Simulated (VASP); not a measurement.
Crystal: Al3Cu2.

```
CELL_PARAMETERS angstrom
4.09195 0.00000 0.00000
-2.04598 3.54373 0.00000
0.00000 0.00000 4.99278
ATOMIC_POSITIONS crystal
Al 0.00000 0.00000 0.00000
Al 0.33333 0.66667 0.34993
Al 0.66667 0.33333 0.65007
Cu 0.33333 0.66667 0.83951
Cu 0.66667 0.33333 0.16049
```

| Item | Value |
| --- | --- |
| Program | VASP 6.6.1 |
| Task | relaxation of cell and atoms |
| Functional | LDA |
| Potentials or basis | VASP PAW LDA potentials, release 64 (Al, Cu) |
| Cutoff | 600 eV |
| k mesh | 12 × 12 × 8 |
| Occupations | gaussian, width 0.1 eV |
| Spin | no spin polarisation |

At the start: pressure -2.6 GPa; volume 14.48 Å³/atom.

Q: How do energy, volume and symmetry change on relaxing?

A: Over 11 steps the energy falls by 3.8 meV/atom and the volume is 14.10 Å³/atom (-2.6 %); space group P-3m1 (No. 164, to 0.1 Å) before and after.

The path:
| step | energy change (eV) | largest force (eV/Å) | pressure (GPa) | volume (Å³) |
| --- | --- | --- | --- | --- |
| 1 | 0.0000 | 0.0386 | -2.61 | 72.40 |
| 2 | -0.0168 | 0.0457 | 1.08 | 69.95 |
| 3 | -0.0184 | 0.0440 | -0.01 | 70.45 |
| 4 | -0.0183 | 0.0430 | 0.08 | 70.41 |
| 5 | -0.0186 | 0.0318 | 0.10 | 70.41 |
| 6 | -0.0188 | 0.0184 | 0.10 | 70.41 |
| 7 | -0.0188 | 0.0119 | 0.31 | 70.40 |
| 8 | -0.0188 | 0.0127 | 0.24 | 70.41 |
| 9 | -0.0189 | 0.0065 | -0.20 | 70.54 |
| 10 | -0.0189 | 0.0087 | 0.06 | 70.49 |
| 11 | -0.0189 | 0.0079 | -0.08 | 70.51 |

Final structure:
```cif
data_structure
_symmetry_space_group_name_H-M 'P 1'
_symmetry_Int_Tables_number 1
_cell_length_a 4.0613
_cell_length_b 4.0613
_cell_length_c 4.9360
_cell_angle_alpha 90.000
_cell_angle_beta 90.000
_cell_angle_gamma 120.000
_cell_volume 70.51
loop_
_atom_site_label
_atom_site_type_symbol
_atom_site_fract_x
_atom_site_fract_y
_atom_site_fract_z
_atom_site_occupancy
Al1 Al 0.00000 0.00000 0.00000 1
Al2 Al 0.33333 0.66667 0.35081 1
Al3 Al 0.66667 0.33333 0.64919 1
Cu1 Cu 0.33333 0.66667 0.84163 1
Cu2 Cu 0.66667 0.33333 0.15837 1
```

Time and hardware: the LDA cell relaxation behind this (5 atoms in its input) took 42 min of wall time on one MPI rank of Intel Xeon 8259CL. Command: `mpirun -np 1 vasp_std > vasp.out`. The host was shared, so the time is rough.
